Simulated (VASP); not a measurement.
# TaSe2 in VASP: a series of runs, part 2 of 2

VASP 6.6.1. Earlier steps stand in the parts before.

## (3) Single point, PBE+D3(BJ)

This run uses another cell than the first one.

Input file INCAR:

```
SYSTEM = TaSe2
PREC     = Accurate       ! precision mode
ENCUT    = 400            ! plane-wave cutoff, eV
EDIFF    = 1E-6           ! SCF threshold, eV
ISMEAR   = 0              ! smearing method
SIGMA    = 0.1            ! smearing width, eV
LREAL    = .FALSE.        ! projectors in reciprocal space
LASPH    = .TRUE.         ! aspherical terms in the spheres
NELM     = 120            ! most SCF steps
ALGO     = Normal         ! electronic algorithm
ISIF     = 2              ! what is computed and relaxed
LWAVE    = .FALSE.        ! write WAVECAR
LCHARG   = .FALSE.        ! write CHGCAR
LDIPOL   = .TRUE.       
IDIPOL   = 3            
DIPOL    = 0.5 0.5 0.284
GGA      = PE             ! functional
IVDW     = 12             ! dispersion correction
NBANDS   = 18             ! bands
GGA_COMPAT= .FALSE.      
NELMDL   = -8
```

Input file KPOINTS:

```
regular mesh
0
G
  9 9 1
  0 0 0
```

Input file POSCAR:

```
TaSe2
1.0
    3.4555487125      0.0000000000      0.0000000000
   -1.7277743563      2.9925929690      0.0000000000
    0.0000000000      0.0000000000     19.9306160762
Ta Se
1 2
Direct
    0.0000000000      0.0000000000      0.2842515262
    0.3333333333      0.6666666667      0.3678067978
    0.6666666667      0.3333333333      0.2006962547
```

Potentials or basis: VASP PAW PBE potentials, release 64 (Ta_pv, Se).

Launch:

```console
$ cat potpaw_PBE.64/Ta_pv/POTCAR potpaw_PBE.64/Se/POTCAR > POTCAR
$ mpirun -np 1 vasp_std > vasp.out
```

OUTCAR:

```text
SYSTEM = TaSe2
   PREC = Accurate
   ENCUT = 400
   EDIFF = 1E-6
   ISMEAR = 0
   LREAL = .FALSE.
   LASPH = .TRUE.
   NELM = 120
   ISIF = 2
   GGA = PE
   IVDW = 12
   NELMDL = -8
 IVDW          = 12

 ion  position               nearest neighbor table
   1  0.000  0.000  0.284-   3 2.60   3 2.60   3 2.60   2 2.60   2 2.60   2 2.60
   2  0.333  0.667  0.368-   1 2.60   1 2.60   1 2.60
   3  0.667  0.333  0.201-   1 2.60   1 2.60   1 2.60

  LATTYP: Found a hexagonal cell.
 ALAT       =     3.4555487125
 C/A-ratio  =     5.7677138233

  Lattice vectors:

 A1 = (   3.4555487125,   0.0000000000,   0.0000000000)
 A2 = (  -1.7277743563,   2.9925929690,   0.0000000000)
 A3 = (   0.0000000000,   0.0000000000,  19.9306160762)

Analysis of symmetry for initial positions (statically):
=====================================================================
 Subroutine PRICEL returns:
 Original cell was already a primitive cell.

 Routine SETGRP: Setting up the symmetry group for a
 hexagonal supercell.

 Subroutine GETGRP returns: Found 12 space group operations
 (whereof  6 operations were pure point group operations)
 out of a pool of 24 trial point group operations.

The static configuration has the point symmetry C_3v.
 The point group associated with its full space group is D_3d.

Analysis of symmetry for dynamics (positions and initial velocities):
=====================================================================
 Subroutine PRICEL returns:
 Original cell was already a primitive cell.

 Routine SETGRP: Setting up the symmetry group for a
 hexagonal supercell.

 Subroutine GETGRP returns: Found 12 space group operations
 (whereof  6 operations were pure point group operations)
 out of a pool of 24 trial point group operations.

The dynamic configuration has the point symmetry C_3v.
 The point group associated with its full space group is D_3d.

 Subroutine INISYM returns: Found 12 space group operations
 (whereof  6 operations are pure point group operations),
 and found     1 'primitive' translations

----------------------------------------------------------------------------------------

                                     Primitive cell

  volume of cell :     206.1035

  direct lattice vectors                    reciprocal lattice vectors
     3.455548713  0.000000000  0.000000000     0.289389641  0.167079187  0.000000000
    -1.727774356  2.992592969  0.000000000     0.000000000  0.334158374  0.000000000
     0.000000000  0.000000000 19.930616076     0.000000000  0.000000000  0.050174064

  length of vectors
     3.455548713  3.455548712 19.930616076     0.334158374  0.334158374  0.050174064

  position of ions in fractional coordinates (direct lattice)
     0.000000000  0.000000000  0.284251526
     0.333333333  0.666666667  0.367806798
     0.666666667  0.333333333  0.200696255

  ion indices of the primitive-cell ions
   primitive index   ion index
                 1           1
                 2           2
                 3           3

----------------------------------------------------------------------------------------

 KPOINTS: regular mesh

Automatic generation of k-mesh.
[... 31 lines left out ...]
  0.444444  0.111111  0.000000      6.000000
  0.222222  0.222222  0.000000      6.000000
  0.333333  0.222222  0.000000     12.000000
  0.333333  0.333333  0.000000      2.000000
   k-points           NKPTS =     12   k-points in BZ     NKDIM =     12   number of bands    NBANDS=     18
   number of dos      NEDOS =    301   number of ions     NIONS =      3
   total plane-waves  NPLWV =  80640
   dimension x,y,z NGX =    24 NGY =   24 NGZ =  140
   dimension x,y,z NGXF=    48 NGYF=   48 NGZF=  280
   ions per type =               1   2
   NGX,Y,Z   is equivalent  to a cutoff of  11.55, 11.55, 11.68 a.u.
   NGXF,Y,Z  is equivalent  to a cutoff of  23.09, 23.09, 23.36 a.u.
 SYSTEM =  TaSe2
   PREC   = accura    normal or accurate (medium, high low for compatibility)
   ISTART =      0    job   : 0-new  1-cont  2-samecut
   ICHARG =      2    charge: 1-file 2-atom 10-const
   ISPIN  =      1    spin polarized calculation?
   LNONCOLLINEAR =      F non collinear calculations
   LSORBIT =      F    spin-orbit coupling
   LASPH  =      T    aspherical Exc in radial PAW
   ENCUT  =  400.0 eV  29.40 Ry    5.42 a.u.   5.64  5.64 32.50*2*pi/ulx,y,z
   NELM   =    120;   NELMIN=  2; NELMDL= -8     # of ELM steps
   EDIFF  = 0.1E-05   stopping-criterion for ELM
   LREAL  =      F    real-space projection
   EDIFFG = 0.1E-04   stopping-criterion for IOM
   NSW    =      0    number of steps for IOM
   IBRION =     -1    ionic relax: 0-MD 1-quasi-New 2-CG
   NFREE  =      0    steps in history (QN), initial steepest desc. (CG)
   ISIF   =      2    stress and relaxation
   ISYM   =      2    0-nonsym 1-usesym 2-fastsym
   POTIM  = 0.5000    time-step for ionic-motion
   TEBEG  =    0.0;   TEEND  =   0.0 temperature during run
   PSTRESS=    0.0 pullay stress
   NELECT =      23.0000    total number of electrons
   NUPDOWN=      -1.0000    fix difference up-down
   EMIN   =  10.00;   EMAX   =-10.00  energy-range for DOS
   EFERMI =   0.00;   METHOD = LEGACY
   ISMEAR =     0;   SIGMA  =   0.10  broadening in eV -4-tet -1-fermi 0-gaus
   EFERMI_NEDOS =   21; number of points for ismear=-14 and -15
   IALGO  =     38    algorithm
   IMIX   =      4    mixing-type and parameters
     AMIX     =   0.40;   BMIX     =  1.00
     AMIX_MAG =   1.60;   BMIX_MAG =  1.00
  volume/ion in A,a.u.               =      68.70       463.62
  Fermi-wavevector in a.u.,A,eV,Ry     =   0.788174  1.489434  8.452196  0.621219
  Thomas-Fermi vector in A             =   1.893063
   LORBIT       =      0    0 simple, 1 ext, 2 COOP (PROOUT), +10 PAW based schemes
   GGA     = PE    functional components
   LHFCALC =     F    Hartree Fock is set to
   AEXX    =    0.0000 exact exchange contribution
   IVDW    =    12    specifies the selected vdW correction
   LEPSILON=     F    determine dielectric tensor
   LRPA    =     F    only Hartree local field effects (RPA)
 non-spin polarized calculation
 Gauss-broadening in eV      SIGMA  =   0.10
  energy-cutoff  :      400.00
  volume of cell :      206.10
 maximum number of plane-waves:      3779
 NGX is ok and might be reduce to    24
   NGX = 11   NGY = 11   NGZ = 65

 dipolmoment           0.000000      0.000000      0.000028 electrons x Angstroem

 number of electron      22.9999993 magnetization

 dipolmoment           0.000000      0.000000     -0.000002 electrons x Angstroem

 Free energy of the ion-electron system (eV)
  ---------------------------------------------------
  ext. energy  EPLUGINS =         0.00000000
  ---------------------------------------------------
  free energy    TOTEN  =       -21.16171485 eV

  energy without entropy =      -21.14805783  energy(sigma->0) =      -21.15488634

 E-fermi :  -1.6923     XC(G=0):  -3.8191

 val. band max:       -1.8437507813   @ k =   0.3333   0.1111   0.0000
 cond. band min:      -1.6742995979   @ k =   0.2222   0.1111   0.0000
 fundamental gap:      0.1694511835
 Fermi energy:        -1.6922688089

 k-point     1 :       0.0000    0.0000    0.0000
  band No.  band energies     occupation
      1     -36.9122      2.00000
      2     -36.9122      2.00000
      3     -36.9046      2.00000
      4     -16.3015      2.00000
      5     -15.1869      2.00000
      6      -7.7090      2.00000
[... 229 lines left out ...]
      5     -14.4659      2.00000
      6      -6.8675      2.00000
[... 10 lines left out ...]
     17       3.9263      0.00000
     18       6.0073      0.00000

------------------------ aborting loop because EDIFF is reached ----------------------------------------

 vacuum level on the upper side and lower side of the slab       (xc-potential included)        -0.129        -0.131

 Edisp (eV)   -0.94137

 E8    (eV) :    -0.4527

  FORCE on cell =-STRESS in cart. coord.  units (eV):
  Direction    XX          YY          ZZ          XY          YZ          ZX
  --------------------------------------------------------------------------------------
  -------------------------------------------------------------------------------------
  Total       0.02363     0.02363     0.16749    -0.00000    -0.00000     0.00000
  in kB       0.18368     0.18368     1.30197    -0.00000    -0.00000     0.00000
  external pressure =        0.56 kB  Pullay stress =        0.00 kB

 VOLUME and BASIS-vectors are now :
 -----------------------------------------------------------------------------
  energy-cutoff  :      400.00
  volume of cell :      206.10
      direct lattice vectors                 reciprocal lattice vectors
     3.455548713  0.000000000  0.000000000     0.289389641  0.167079187  0.000000000
    -1.727774356  2.992592969  0.000000000     0.000000000  0.334158374  0.000000000
     0.000000000  0.000000000 19.930616076     0.000000000  0.000000000  0.050174064

 POSITION                                       TOTAL-FORCE (eV/Angst)
 -----------------------------------------------------------------------------------
      0.00000      0.00000      5.66531        -0.000000      0.000000      0.000000
     -0.00000      1.99506      7.33062         0.000000     -0.000000      0.059479
      1.72777      0.99753      4.00000        -0.000000      0.000000     -0.059479
 -----------------------------------------------------------------------------------
    total drift:                               -0.000000      0.000000     -0.000034

  FREE ENERGIE OF THE ION-ELECTRON SYSTEM (eV)
  ---------------------------------------------------
  free  energy   TOTEN  =       -22.1030894043 eV

  energy  without entropy=      -22.0894323869  energy(sigma->0) =      -22.09626090

 vacuum level on the upper side and lower side of the slab         2.921         2.919
```

Run time: 64 s. Hardware: 1 thread of Intel Xeon 8481C, shared host; peak memory 0.27 GiB.

What came out:

| Quantity | Value |
| --- | --- |
| Free energy | -22.1031 eV |
| Largest force | 0.059 eV/Å |
| Band gap on the k mesh | zero (an odd number of electrons rules out a gap without spin polarisation) |
| Dispersion energy per atom | -0.314 eV |

Forces in eV/Å, atoms in the order of the input:
```
Ta   0.000  0.000  0.000
Se   0.000  0.000  0.059
Se   0.000  0.000 -0.059
```

Caveat: spin-orbit coupling is left out, which moves the levels of the heavy elements; an odd number of electrons without spin polarisation forces a metal; a magnetic or distorted state may lie lower.

The gap in the log of VASP goes by the Fermi energy; the results here count the filled bands.